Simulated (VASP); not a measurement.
# Y3Pt in VASP: single point with PBE

Aim: the single point of Y3Pt with PBE.

Program: VASP 6.6.1. These are calculated values, not measurements. Logs are shortened: lines on timing, memory, paths and dates and some standing lists are left out, and cuts for length are marked.

**1. The cell of the first run**

The cell holds a slab with vacuum, 4 atoms: a = 3.514 Å, b = 3.514 Å, c = 26.499 Å, α = 90.00°, β = 90.00°, γ = 120.00°.

**2. Single point, PBE, collinear spin**

INCAR reads:

```
PREC     = Accurate       # precision mode
ENCUT    = 400            # plane-wave cutoff, eV
EDIFF    = 1E-6           # SCF threshold, eV
ISMEAR   = 0              # smearing method
SIGMA    = 0.1            # smearing width, eV
LREAL    = F              # projectors in reciprocal space
LASPH    = T              # aspherical terms in the spheres
NELM     = 200            # most SCF steps
ALGO     = Normal         # electronic algorithm
ISIF     = 2              # what is computed and relaxed
LWAVE    = F              # write WAVECAR
LCHARG   = F              # write CHGCAR
ISPIN    = 2              # spin polarisation
MAGMOM   = 0.27 0.21 0 0  # initial moments
LORBIT   = 11             # projections on sites
LMAXMIX  = 4              # l up to which the mixer works
LDIPOL   = T            
IDIPOL   = 3            
DIPOL    = 0.5 0.5 0.497
GGA      = PE             # functional
NBANDS   = 34             # bands
GGA_COMPAT= F            
NELMDL   = -8
```

KPOINTS reads:

```
regular mesh
0
Gamma
  9 9 1
```

POSCAR reads:

```
Y3Pt
1.0
    3.5143207000      0.0000000000      0.0000000000
   -1.7571603500      3.0434910100      0.0000000000
    0.0000000000      0.0000000000     26.4988617399
Y Pt
3 1
Direct
    0.6666666650      0.3333333300      0.3396372300
    0.3334550063      0.6669100126      0.4453995611
    0.0016418974      0.0032837947      0.5687287757
    0.6682997315      0.3365994629      0.6342236083
```

Potentials or basis: VASP PAW PBE potentials, release 64 (Y_sv, Pt).

Command:

```sh
$ cat potpaw_PBE.64/Y_sv/POTCAR potpaw_PBE.64/Pt/POTCAR > POTCAR
$ mpirun -np 1 vasp_std > vasp.out
```

OUTCAR:

```text
PREC = Accurate
   ENCUT = 400
   EDIFF = 1E-6
   ISMEAR = 0
   LREAL = F
   LASPH = T
   NELM = 200
   ISIF = 2
   ISPIN = 2
   LORBIT = 11
   GGA = PE
   NELMDL = -8

 ion  position               nearest neighbor table
   1  0.667  0.333  0.340-   2 3.46   2 3.46   2 3.46
   2  0.333  0.667  0.445-   1 3.46   1 3.46   1 3.46   3 3.84   3 3.85   3 3.85
   3  0.002  0.003  0.569-   4 2.67   4 2.67   4 2.67   2 3.84   2 3.85   2 3.85
   4  0.668  0.337  0.634-   3 2.67   3 2.67   3 2.67

  LATTYP: Found a hexagonal cell.
 ALAT       =     3.5143207000
 C/A-ratio  =     7.5402514460

  Lattice vectors:

 A1 = (   3.5143207000,   0.0000000000,   0.0000000000)
 A2 = (  -1.7571603500,   3.0434910100,   0.0000000000)
 A3 = (   0.0000000000,   0.0000000000,  26.4988617399)

Analysis of symmetry for initial positions (statically):
=====================================================================
 Subroutine PRICEL returns:
 Original cell was already a primitive cell.

 Routine SETGRP: Setting up the symmetry group for a
 hexagonal supercell.

 Subroutine GETGRP returns: Found  2 space group operations
 (whereof  2 operations were pure point group operations)
 out of a pool of 24 trial point group operations.

The static configuration has the point symmetry C_1h.

Analysis of symmetry for dynamics (positions and initial velocities):
=====================================================================
 Subroutine PRICEL returns:
 Original cell was already a primitive cell.

 Routine SETGRP: Setting up the symmetry group for a
 hexagonal supercell.

 Subroutine GETGRP returns: Found  2 space group operations
 (whereof  2 operations were pure point group operations)
 out of a pool of 24 trial point group operations.

The dynamic configuration has the point symmetry C_1h.

Analysis of structural, dynamic, and magnetic symmetry:
=====================================================================
 Subroutine PRICEL returns:
 Original cell was already a primitive cell.

 Routine SETGRP: Setting up the symmetry group for a
 hexagonal supercell.

 Subroutine GETGRP returns: Found  2 space group operations
 (whereof  2 operations were pure point group operations)
 out of a pool of 24 trial point group operations.

The overall configuration has the point symmetry C_1h.

 Subroutine INISYM returns: Found  2 space group operations
 (whereof  2 operations are pure point group operations),
 and found     1 'primitive' translations

----------------------------------------------------------------------------------------

                                     Primitive cell

  volume of cell :     283.4266

  direct lattice vectors                    reciprocal lattice vectors
     3.514320700  0.000000000  0.000000000     0.284550013  0.164285026  0.000000000
    -1.757160350  3.043491010  0.000000000     0.000000000  0.328570052  0.000000000
     0.000000000  0.000000000 26.498861740     0.000000000  0.000000000  0.037737470

  length of vectors
     3.514320700  3.514320706 26.498861740     0.328570053  0.328570052  0.037737470

  position of ions in fractional coordinates (direct lattice)
     0.666666665  0.333333330  0.339637230
     0.333455006  0.666910013  0.445399561
     0.001641897  0.003283795  0.568728776
     0.668299731  0.336599463  0.634223608

  ion indices of the primitive-cell ions
   primitive index   ion index
                 1           1
                 2           2
                 3           3
                 4           4

----------------------------------------------------------------------------------------

 KPOINTS: regular mesh

Automatic generation of k-mesh.
 Grid dimensions read from file:
 generate k-points for:    9    9    1
[... 22 lines left out ...]
  0.111111 -0.000000  0.000000      4.000000
  0.000000  0.111111  0.000000      2.000000
  0.222222 -0.000000  0.000000      4.000000
  0.000000  0.222222  0.000000      2.000000
  0.333333  0.000000  0.000000      4.000000
[... 16 lines left out ...]
 -0.222222 -0.444444  0.000000      4.000000
  0.444444  0.333333  0.000000      4.000000
   k-points           NKPTS =     25   k-points in BZ     NKDIM =     25   number of bands    NBANDS=     34
   number of dos      NEDOS =    301   number of ions     NIONS =      4
   total plane-waves  NPLWV = 103680
   dimension x,y,z NGX =    24 NGY =   24 NGZ =  180
   dimension x,y,z NGXF=    48 NGYF=   48 NGZF=  360
   ions per type =               3   1
   NGX,Y,Z   is equivalent  to a cutoff of  11.35, 11.35, 11.29 a.u.
   NGXF,Y,Z  is equivalent  to a cutoff of  22.71, 22.71, 22.59 a.u.
 SYSTEM =  unknown system
   PREC   = accura    normal or accurate (medium, high low for compatibility)
   ISTART =      0    job   : 0-new  1-cont  2-samecut
   ICHARG =      2    charge: 1-file 2-atom 10-const
   ISPIN  =      2    spin polarized calculation?
   LNONCOLLINEAR =      F non collinear calculations
   LSORBIT =      F    spin-orbit coupling
   LASPH  =      T    aspherical Exc in radial PAW
   ENCUT  =  400.0 eV  29.40 Ry    5.42 a.u.   5.73  5.73 43.21*2*pi/ulx,y,z
   NELM   =    200;   NELMIN=  2; NELMDL= -8     # of ELM steps
   EDIFF  = 0.1E-05   stopping-criterion for ELM
   LREAL  =      F    real-space projection
   EDIFFG = 0.1E-04   stopping-criterion for IOM
   NSW    =      0    number of steps for IOM
   IBRION =     -1    ionic relax: 0-MD 1-quasi-New 2-CG
   NFREE  =      0    steps in history (QN), initial steepest desc. (CG)
   ISIF   =      2    stress and relaxation
   ISYM   =      2    0-nonsym 1-usesym 2-fastsym
   POTIM  = 0.5000    time-step for ionic-motion
   TEBEG  =    0.0;   TEEND  =   0.0 temperature during run
   PSTRESS=    0.0 pullay stress
   NELECT =      43.0000    total number of electrons
   NUPDOWN=      -1.0000    fix difference up-down
   EMIN   =  10.00;   EMAX   =-10.00  energy-range for DOS
   EFERMI =   0.00;   METHOD = LEGACY
   ISMEAR =     0;   SIGMA  =   0.10  broadening in eV -4-tet -1-fermi 0-gaus
   EFERMI_NEDOS =   21; number of points for ismear=-14 and -15
   IALGO  =     38    algorithm
   IMIX   =      4    mixing-type and parameters
     AMIX     =   0.40;   BMIX     =  1.00
     AMIX_MAG =   1.60;   BMIX_MAG =  1.00
  volume/ion in A,a.u.               =      70.86       478.16
  Fermi-wavevector in a.u.,A,eV,Ry     =   0.873140  1.649996 10.372731  0.762374
  Thomas-Fermi vector in A             =   1.992489
   LORBIT       =     11    0 simple, 1 ext, 2 COOP (PROOUT), +10 PAW based schemes
   GGA     = PE    functional components
   LHFCALC =     F    Hartree Fock is set to
   AEXX    =    0.0000 exact exchange contribution
   IVDW    =     0    specifies the selected vdW correction
   LEPSILON=     F    determine dielectric tensor
   LRPA    =     F    only Hartree local field effects (RPA)
 spin polarized calculation
 Gauss-broadening in eV      SIGMA  =   0.10
  energy-cutoff  :      400.00
  volume of cell :      283.43
 maximum number of plane-waves:      5170
   NGX = 11   NGY = 11   NGZ = 87

 dipolmoment           0.000000      0.000000     -0.010362 electrons x Angstroem

 number of electron      43.0000002 magnetization       0.8768912

 dipolmoment           0.000000      0.000000      0.059436 electrons x Angstroem

 Free energy of the ion-electron system (eV)
  ---------------------------------------------------
  ext. energy  EPLUGINS =         0.00000000
  ---------------------------------------------------
  free energy    TOTEN  =       -25.06336699 eV

  energy without entropy =      -25.04642301  energy(sigma->0) =      -25.05489500

 E-fermi :  -0.8490     XC(G=0):  -4.5633

 val. band max:       -0.8681426594   @ k =  -0.4444   0.2222   0.0000
 cond. band min:      -0.8446413107   @ k =   0.1111  -0.0000   0.0000
 fundamental gap:      0.0235013487
 Fermi energy:        -0.8490267313

 spin component 1

 k-point     1 :       0.0000    0.0000    0.0000
  band No.  band energies     occupation
      1     -43.7553      1.00000
      2     -43.4170      1.00000
      3     -42.9320      1.00000
      4     -23.9334      1.00000
      5     -23.4523      1.00000
      6     -23.4522      1.00000
[... 853 lines left out ...]
     32       3.5526      0.00000
     33       4.0004      0.00000

 [... further k-points ...]

 spin component 2

 k-point     1 :       0.0000    0.0000    0.0000
  band No.  band energies     occupation
      1     -43.6455      1.00000
      2     -43.3347      1.00000
      3     -42.9279      1.00000
      4     -23.7365      1.00000
      5     -23.3493      1.00000
      6     -23.3493      1.00000
[... 853 lines left out ...]
     32       3.6148      0.00000
     33       4.1083      0.00000

 [... further k-points ...]

 [bands above 33 left out]

------------------------ aborting loop because EDIFF is reached ----------------------------------------

 vacuum level on the upper side and lower side of the slab       (xc-potential included)         0.492        -0.491

  FORCE on cell =-STRESS in cart. coord.  units (eV):
  Direction    XX          YY          ZZ          XY          YZ          ZX
  --------------------------------------------------------------------------------------
  -------------------------------------------------------------------------------------
  Total        2.3287587      2.3354818     -0.0471628      0.0000000     -0.0045243      0.0000000
  in kB       13.1641991     13.2022039     -0.2666058      0.0000000     -0.0255755      0.0000000
  external PRESSURE =       8.6999324 kB  Pullay stress =       0.0000000 kB

 VOLUME and BASIS-vectors are now :
 -----------------------------------------------------------------------------
  energy-cutoff  :      400.00
  volume of cell :      283.43
      direct lattice vectors                 reciprocal lattice vectors
     3.514320700  0.000000000  0.000000000     0.284550013  0.164285026  0.000000000
    -1.757160350  3.043491010  0.000000000     0.000000000  0.328570052  0.000000000
     0.000000000  0.000000000 26.498861740     0.000000000  0.000000000  0.037737470

 POSITION                                       TOTAL-FORCE (eV/Angst)
 -----------------------------------------------------------------------------------
      1.75716      1.01450      9.00000         0.000000      0.000646      0.007793
      0.00000      2.02973     11.80258        -0.000000      0.001015     -0.013411
      0.00000      0.00999     15.07067        -0.000000     -0.003153      0.013056
      1.75716      1.02444     16.80620        -0.000000      0.001493     -0.007438
 -----------------------------------------------------------------------------------
    total drift:                               -0.000000     -0.000050      0.000052

  FREE ENERGIE OF THE ION-ELECTRON SYSTEM (eV)
  ---------------------------------------------------
  free  energy   TOTEN  =       -25.0633669898 eV

  energy  without entropy=      -25.0464230124  energy(sigma->0) =      -25.05489500

 vacuum level on the upper side and lower side of the slab         3.726         2.721

 total charge

# of ion       s       p       d       f       tot
--------------------------------------------------
    1        2.300   6.159   0.963   0.007   9.429
    2        2.285   6.223   0.953   0.007   9.468
    3        2.286   6.379   1.146   0.064   9.875
    4        0.841   0.168   8.203   0.000   9.212
--------------------------------------------------
tot          7.712  18.929  11.265   0.078  37.984

 magnetization (x)

# of ion       s       p       d       f       tot
--------------------------------------------------
    1        0.007   0.036   0.208   0.002   0.252
    2       -0.000   0.067   0.144   0.002   0.213
    3        0.000   0.002   0.008   0.000   0.010
    4       -0.002   0.000   0.010   0.000   0.008
--------------------------------------------------
tot          0.005   0.105   0.369   0.004   0.483
```

Wall time 53 min (1 thread of Intel Xeon 8259CL, shared host); peak memory 0.57 GiB.

Results:

```
Free energy                                           : -25.0634 eV
Largest force                                         : 0.013 eV/Å
Net moment                                            : 0.88 μB per cell
Site moments                                          : Y +0.25, +0.21, +0.01; Pt +0.01 μB
Valence electrons inside the program's atomic spheres : Y 9.43, 9.47, 9.88; Pt 9.21
```

Forces on the atoms (eV/Å):
```
Y    0.000  0.001  0.008
Y    0.000  0.001 -0.013
Y    0.000 -0.003  0.013
Pt   0.000  0.001 -0.007
```

Caveat: a moment this small can come from the mesh or the smearing; spin-orbit coupling is left out, which moves the levels of the heavy elements.
